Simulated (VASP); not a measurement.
Write the native input for VASP 6.6.1 that does the following.

```yaml
Task: relaxation of cell and atoms
Functional: LDA
Potentials_or_basis: VASP PAW LDA potentials, release 64 (Mg)
Cutoff: 600 eV
k_mesh: 13 × 13 × 13
Occupations: fermi-dirac, width 0.05 eV
Spin: no spin polarisation
Target_pressure: -0.84 GPa
Dipole_correction: no
Further_INCAR_settings: ALGO = Normal; EDIFF = 1e-07; IBRION = 2; EDIFFG = -0.005; NSW = 32; ISIF = 3
```

The structure of Mg lies in POSCAR:

```
Mg
1.0
    2.9964142324      0.0000000000      0.0000000000
    0.0000000000      2.9964142324      0.0000000000
    0.0000000000      0.0000000000      2.9964142324
Mg
1
Direct
    0.0000000000      0.0000000000      0.0000000000
```

This isn't the form of Mg at room conditions, which is hcp.

One way to write it, as run:

INCAR

```
SYSTEM = Mg
PREC = Accurate ; ENCUT = 600
EDIFF = 1E-7 ; ISMEAR = -1
SIGMA = 0.05 ; LREAL = .False.
LASPH = .True. ; NELM = 120
ALGO = Normal ; ISIF = 3
LWAVE = .False. ; LCHARG = .False.
IBRION = 2 ; NSW = 32
EDIFFG = -0.005 ; PSTRESS = -8.4
GGA_COMPAT = .False. ; NELMIN = 4
```

KPOINTS

```
regular mesh
0
Gamma
  13 13 13
  0 0 0
```

Potentials or basis: VASP PAW LDA potentials, release 64 (Mg).

Launch:

```sh
$ cat potpaw_LDA.64/Mg/POTCAR > POTCAR
$ mpirun -np 1 vasp_std > vasp.out
```

Results of the run:

- Relaxed volume: 26.66 Å³/atom
- Relaxed cell: a = 2.987 Å, b = 2.987 Å, c = 2.987 Å, α = 90.00°, β = 90.00°, γ = 90.00°
- Space group after relaxing (to 0.1 Å): Pm-3m (No. 221)
- Energy change on relaxing (the run minimises the enthalpy): -1.4 meV/atom
- Ionic steps: 3
- Pressure after relaxing: -0.8 GPa
- Band gap on the k mesh: zero (bands 1 and 2 overlap by 5.17 eV)

Caveat: the cell is relaxed towards a set pressure, so the run minimises the enthalpy, not the energy.

It took 9.9 s on 1 thread of Intel Xeon 8481C (shared host), peak memory 0.14 GiB.
